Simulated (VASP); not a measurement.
# Ta (Pm-3m) in VASP: a series of runs

Runs on Ta. Level: PBEsol. Tasks: single point, relaxation of cell and atoms.

All numbers are computed with VASP 6.6.1; they aren't measurements. Logs are shortened: lines on timing, memory, paths and dates and some standing lists are left out, and cuts for length are marked.

## (1) The cell of the first run

It takes space group Pm-3m (No. 221, cubic). Conventional cell: a = 2.711 Å, b = 2.711 Å, c = 2.711 Å, α = 90.00°, β = 90.00°, γ = 90.00°. Within 3.6 Å of Ta (site symmetry m-3m) lie 6 Ta at 2.71 Å.

## (2) Single point, PBEsol

Input file INCAR:

```
SYSTEM = Ta
PREC = Accurate ; ENCUT = 520
EDIFF = 1E-6 ; ISMEAR = 0
SIGMA = 0.1 ; LREAL = .False.
LASPH = .True. ; NELM = 100
ALGO = Fast ; ISIF = 2
LWAVE = .False. ; LCHARG = .False.
GGA = PS ; NBANDS = 12
```

Input file KPOINTS:

```
regular mesh
0
Gamma
  16 16 16
  0 0 0
```

Input file POSCAR:

```
Ta
1.0
    2.7109440394      0.0000000000      0.0000000000
    0.0000000000      2.7109440394      0.0000000000
    0.0000000000      0.0000000000      2.7109440394
Ta
1
Direct
    0.0000000000      0.0000000000      0.0000000000
```

Potentials or basis: VASP PAW PBE potentials, release 64 (Ta_pv).

Started as:

```
cat potpaw_PBE.64/Ta_pv/POTCAR > POTCAR
mpirun -np 1 vasp_std > vasp.out
```

OUTCAR:

```text
SYSTEM = Ta
   PREC = Accurate
   ENCUT = 520
   EDIFF = 1E-6
   ISMEAR = 0
   LREAL = .False.
   LASPH = .True.
   NELM = 100
   ISIF = 2
   GGA = PS

 ion  position               nearest neighbor table
   1  0.000  0.000  0.000-

  LATTYP: Found a simple cubic cell.
 ALAT       =     2.7109440394

  Lattice vectors:

 A1 = (   2.7109440394,   0.0000000000,   0.0000000000)
 A2 = (   0.0000000000,   2.7109440394,   0.0000000000)
 A3 = (   0.0000000000,   0.0000000000,   2.7109440394)

Analysis of symmetry for initial positions (statically):
=====================================================================
 Subroutine PRICEL returns:
 Original cell was already a primitive cell.

 Routine SETGRP: Setting up the symmetry group for a
 simple cubic supercell.

 Subroutine GETGRP returns: Found 48 space group operations
 (whereof 48 operations were pure point group operations)
 out of a pool of 48 trial point group operations.

The static configuration has the point symmetry O_h .

Analysis of symmetry for dynamics (positions and initial velocities):
=====================================================================
 Subroutine PRICEL returns:
 Original cell was already a primitive cell.

 Routine SETGRP: Setting up the symmetry group for a
 simple cubic supercell.

 Subroutine GETGRP returns: Found 48 space group operations
 (whereof 48 operations were pure point group operations)
 out of a pool of 48 trial point group operations.

The dynamic configuration has the point symmetry O_h .

 Subroutine INISYM returns: Found 48 space group operations
 (whereof 48 operations are pure point group operations),
 and found     1 'primitive' translations

----------------------------------------------------------------------------------------

                                     Primitive cell

  volume of cell :      19.9233

  direct lattice vectors                    reciprocal lattice vectors
     2.710944039  0.000000000  0.000000000     0.368875191  0.000000000  0.000000000
     0.000000000  2.710944039  0.000000000     0.000000000  0.368875191  0.000000000
     0.000000000  0.000000000  2.710944039     0.000000000  0.000000000  0.368875191

  length of vectors
     2.710944039  2.710944039  2.710944039     0.368875191  0.368875191  0.368875191

  position of ions in fractional coordinates (direct lattice)
     0.000000000  0.000000000  0.000000000

  ion indices of the primitive-cell ions
   primitive index   ion index
                 1           1

----------------------------------------------------------------------------------------

 KPOINTS: regular mesh

Automatic generation of k-mesh.
 Grid dimensions read from file:
 generate k-points for:   16   16   16

 Generating k-lattice:

  Cartesian coordinates                     Fractional coordinates (reciprocal lattice)
     0.023054699  0.000000000  0.000000000     0.062500000  0.000000000  0.000000000
     0.000000000  0.023054699  0.000000000     0.000000000  0.062500000  0.000000000
     0.000000000  0.000000000  0.023054699     0.000000000  0.000000000  0.062500000

  Length of vectors
     0.023054699  0.023054699  0.023054699

  Shift w.r.t. Gamma in fractional coordinates (k-lattice)
     0.000000000  0.000000000  0.000000000

 Subroutine IBZKPT returns following result:
 ===========================================

 Found    165 irreducible k-points:

 Following reciprocal coordinates:
            Coordinates               Weight
  0.000000  0.000000  0.000000      1.000000
  0.062500  0.000000  0.000000      6.000000
  0.125000  0.000000  0.000000      6.000000
  0.187500  0.000000  0.000000      6.000000
  0.250000  0.000000  0.000000      6.000000
  0.312500  0.000000  0.000000      6.000000
[... 16 lines left out ...]
  0.437500  0.125000  0.000000     24.000000
  0.500000  0.125000  0.000000     12.000000
 [... further k-points ...]
   k-points           NKPTS =    165   k-points in BZ     NKDIM =    165   number of bands    NBANDS=     12
   number of dos      NEDOS =    301   number of ions     NIONS =      1
   total plane-waves  NPLWV =   8000
   dimension x,y,z NGX =    20 NGY =   20 NGZ =   20
   dimension x,y,z NGXF=    40 NGYF=   40 NGZF=   40
   ions per type =               1
   NGX,Y,Z   is equivalent  to a cutoff of  12.26, 12.26, 12.26 a.u.
   NGXF,Y,Z  is equivalent  to a cutoff of  24.53, 24.53, 24.53 a.u.
 SYSTEM =  Ta
   PREC   = accura    normal or accurate (medium, high low for compatibility)
   ISTART =      0    job   : 0-new  1-cont  2-samecut
   ICHARG =      2    charge: 1-file 2-atom 10-const
   ISPIN  =      1    spin polarized calculation?
   LNONCOLLINEAR =      F non collinear calculations
   LSORBIT =      F    spin-orbit coupling
   LASPH  =      T    aspherical Exc in radial PAW
   ENCUT  =  520.0 eV  38.22 Ry    6.18 a.u.   5.04  5.04  5.04*2*pi/ulx,y,z
   NELM   =    100;   NELMIN=  2; NELMDL= -5     # of ELM steps
   EDIFF  = 0.1E-05   stopping-criterion for ELM
   LREAL  =      F    real-space projection
   EDIFFG = 0.1E-04   stopping-criterion for IOM
   NSW    =      0    number of steps for IOM
   IBRION =     -1    ionic relax: 0-MD 1-quasi-New 2-CG
   NFREE  =      0    steps in history (QN), initial steepest desc. (CG)
   ISIF   =      2    stress and relaxation
   ISYM   =      2    0-nonsym 1-usesym 2-fastsym
   POTIM  = 0.5000    time-step for ionic-motion
   TEBEG  =    0.0;   TEEND  =   0.0 temperature during run
   PSTRESS=    0.0 pullay stress
   NELECT =      11.0000    total number of electrons
   NUPDOWN=      -1.0000    fix difference up-down
   EMIN   =  10.00;   EMAX   =-10.00  energy-range for DOS
   EFERMI =   0.00;   METHOD = LEGACY
   ISMEAR =     0;   SIGMA  =   0.10  broadening in eV -4-tet -1-fermi 0-gaus
   EFERMI_NEDOS =   21; number of points for ismear=-14 and -15
   IALGO  =     68    algorithm
   IMIX   =      4    mixing-type and parameters
     AMIX     =   0.40;   BMIX     =  1.00
     AMIX_MAG =   1.60;   BMIX_MAG =  1.00
  volume/ion in A,a.u.               =      19.92       134.45
  Fermi-wavevector in a.u.,A,eV,Ry     =   1.343028  2.537956 24.541170  1.803725
  Thomas-Fermi vector in A             =   2.471135
   LORBIT       =      0    0 simple, 1 ext, 2 COOP (PROOUT), +10 PAW based schemes
   GGA     = PS    functional components
   LHFCALC =     F    Hartree Fock is set to
   AEXX    =    0.0000 exact exchange contribution
   IVDW    =     0    specifies the selected vdW correction
   LEPSILON=     F    determine dielectric tensor
   LRPA    =     F    only Hartree local field effects (RPA)
 non-spin polarized calculation
 RMM-DIIS sequential band-by-band and
 Gauss-broadening in eV      SIGMA  =   0.10
  energy-cutoff  :      520.00
  volume of cell :       19.92
 maximum number of plane-waves:       554
   NGX = 11   NGY = 11   NGZ = 11

 number of electron      11.0000004 magnetization

 Free energy of the ion-electron system (eV)
  ---------------------------------------------------
  ext. energy  EPLUGINS =         0.00000000
  ---------------------------------------------------
  free energy    TOTEN  =       -11.40193659 eV

  energy without entropy =      -11.39690247  energy(sigma->0) =      -11.39941953

 E-fermi :   4.4948     XC(G=0): -12.1039

 val. band max:        4.4936989660   @ k =   0.3125   0.1875   0.0000
 cond. band min:       4.4960463197   @ k =   0.3125   0.1875   0.0625
 fundamental gap:      0.0023473537
 Fermi energy:         4.4947802093

 k-point     1 :       0.0000    0.0000    0.0000
  band No.  band energies     occupation
      1     -28.7013      2.00000
      2     -28.7013      2.00000
      3     -28.7013      2.00000
      4      -2.8372      2.00000
      5       1.8536      2.00000
      6       1.8536      2.00000
      7      10.9304      0.00000
      8      10.9304      0.00000
      9      10.9304      0.00000
     10      19.3713      0.00000
     11      19.3714      0.00000
     12      19.3714      0.00000

 k-point     2 :       0.0625    0.0000    0.0000
  band No.  band energies     occupation
      1     -28.7557      2.00000
      2     -28.6968      2.00000
      3     -28.6968      2.00000
      4      -2.7136      2.00000
      5       1.8872      2.00000
      6       1.9814      2.00000
      7      10.6961      0.00000
      8      10.6961      0.00000
      9      10.9459      0.00000
     10      18.6891      0.00000
     11      19.6638      0.00000
     12      19.6638      0.00000

 k-point     3 :       0.1250    0.0000    0.0000
  band No.  band energies     occupation
      1     -28.9086      2.00000
      2     -28.6839      2.00000
      3     -28.6839      2.00000
      4      -2.3640      2.00000
      5       1.9845      2.00000
      6       2.3559      2.00000
      7      10.1002      0.00000
      8      10.1002      0.00000
      9      10.9904      0.00000
     10      17.3206      0.00000
     11      20.4269      0.00000
     12      20.4269      0.00000
[... 286 lines left out ...]
 k-point    23 :       0.4375    0.1250    0.0000
  band No.  band energies     occupation
      1     -29.9409      2.00000
      2     -28.7824      2.00000
      3     -28.5691      2.00000
      4       1.0477      2.00000
      5       3.2522      2.00000
      6       3.8112      2.00000
      7       7.2282      0.00000
      8       7.6560      0.00000
      9      10.6485      0.00000
     10      14.8315      0.00000
     11      18.9882      0.00000
     12      19.8323      0.00000

 k-point    24 :       0.5000    0.1250    0.0000
  band No.  band energies     occupation
      1     -29.9866      2.00000
      2     -28.7774      2.00000
      3     -28.5645      2.00000
      4       1.2675      2.00000
      5       3.3614      2.00000
      6       3.5799      2.00000
      7       7.1236      0.00000
      8       7.7225      0.00000
      9      10.6692      0.00000
     10      15.0164      0.00000
     11      18.9885      0.00000
     12      19.6581      0.00000

 [... further k-points ...]

------------------------ aborting loop because EDIFF is reached ----------------------------------------

  FORCE on cell =-STRESS in cart. coord.  units (eV):
  Direction    XX          YY          ZZ          XY          YZ          ZX
  --------------------------------------------------------------------------------------
  -------------------------------------------------------------------------------------
  Total        0.0164834      0.0164834      0.0164834      0.0000000      0.0000000     -0.0000000
  in kB        1.3255502      1.3255502      1.3255502      0.0000000      0.0000000     -0.0000000
  external PRESSURE =       1.3255502 kB  Pullay stress =       0.0000000 kB

 VOLUME and BASIS-vectors are now :
 -----------------------------------------------------------------------------
  energy-cutoff  :      520.00
  volume of cell :       19.92
      direct lattice vectors                 reciprocal lattice vectors
     2.710944039  0.000000000  0.000000000     0.368875191  0.000000000  0.000000000
     0.000000000  2.710944039  0.000000000     0.000000000  0.368875191  0.000000000
     0.000000000  0.000000000  2.710944039     0.000000000  0.000000000  0.368875191

 POSITION                                       TOTAL-FORCE (eV/Angst)
 -----------------------------------------------------------------------------------
      0.00000      0.00000      0.00000         0.000000      0.000000      0.000000
 -----------------------------------------------------------------------------------
    total drift:                                0.000000      0.000000      0.000000

  FREE ENERGIE OF THE ION-ELECTRON SYSTEM (eV)
  ---------------------------------------------------
  free  energy   TOTEN  =       -11.4019365873 eV

  energy  without entropy=      -11.3969024730  energy(sigma->0) =      -11.39941953
```

Run time: 11 s. Hardware: 1 thread of Intel Xeon 6975P-C (Granite Rapids), shared host; peak memory 0.15 GiB.

Results:

```
Free energy : -11.4019 eV
Pressure    : 0.1 GPa
```

Caveat: the PAW data sets were made with another functional, which shifts forces and pressure a little; spin-orbit coupling is left out, which moves the levels of the heavy elements.

## (3) Relaxation of cell and atoms, PBEsol

This run uses another cell than the first one, of 20.13 Å³/atom, 1.010 times its volume.

Input file INCAR:

```
PREC = Accurate
ENCUT = 600
EDIFF = 1E-6
ISMEAR = 0
SIGMA = 0.1
LREAL = False
LASPH = True
NELM = 80
ALGO = Fast
ISIF = 3
LWAVE = False
LCHARG = False
GGA = PS
IBRION = 2
NSW = 80
EDIFFG = -0.01
```

Input file KPOINTS:

```
Automatic mesh
0
Gamma
  16 16 16
```

Input file POSCAR:

```
Ta
1.0
    2.7203366118      0.0000000000      0.0000000000
    0.0000000000      2.7203366118      0.0000000000
    0.0000000000      0.0000000000      2.7203366118
Ta
1
Direct
    0.0000000000      0.0000000000      0.0000000000
```

Potentials or basis: VASP PAW PBE potentials, release 64 (Ta_pv).

Started as:

```
cat potpaw_PBE.64/Ta_pv/POTCAR > POTCAR
mpirun -np 1 vasp_std > vasp.out
```

Wall time 26 s (1 thread of Intel Xeon 6975P-C (Granite Rapids), shared host); peak memory 0.17 GiB.

Results (log left out):

```
Free energy                            : -11.4022 eV
Relaxed volume                         : 19.94 Å³/atom
Relaxed cell                           : a = 2.712 Å, b = 2.712 Å, c = 2.712 Å, α = 90.00°, β = 90.00°, γ = 90.00°
Space group after relaxing (to 0.05 Å) : Pm-3m (No. 221)
Energy gained by relaxing              : 0.9 meV/atom
Ionic steps                            : 3
Pressure after relaxing                : 0.0 GPa
```

The path:
```tsv
step	energy change (eV)	largest force (eV/Å)	pressure (GPa)	volume (Å³)
1	0.0000	0.0000	-1.52	20.13
2	0.0025	0.0000	3.07	19.58
3	-0.0009	0.0000	-0.03	19.94
```

Final structure:
```cif
data_structure
_symmetry_space_group_name_H-M 'P 1'
_symmetry_Int_Tables_number 1
_cell_length_a 2.7117
_cell_length_b 2.7117
_cell_length_c 2.7117
_cell_angle_alpha 90.000
_cell_angle_beta 90.000
_cell_angle_gamma 90.000
_cell_volume 19.94
loop_
_atom_site_label
_atom_site_type_symbol
_atom_site_fract_x
_atom_site_fract_y
_atom_site_fract_z
_atom_site_occupancy
Ta1 Ta 0.00000 0.00000 0.00000 1
```

Levels at points of the mesh, in eV from the Fermi level:
| k point | band 4 | band 5 | band 6 | band 7 | band 8 | band 9 |
| --- | --- | --- | --- | --- | --- | --- |
| (0.00, 0.00, 0.00) | -7.33 | -2.64 | -2.64 | 6.43 | 6.43 | 6.43 |
| (0.50, 0.00, 0.00) | -3.76 | -1.64 | 0.11 | 2.52 | 2.52 | 6.86 |
| (0.50, 0.50, 0.00) | -4.08 | -1.35 | 3.33 | 3.33 | 5.38 | 5.38 |
| (0.50, 0.50, 0.50) | -2.38 | -2.38 | -2.38 | 7.66 | 9.41 | 9.41 |

Caveat: the PAW data sets were made with another functional, which shifts forces and pressure a little; spin-orbit coupling is left out, which moves the levels of the heavy elements.
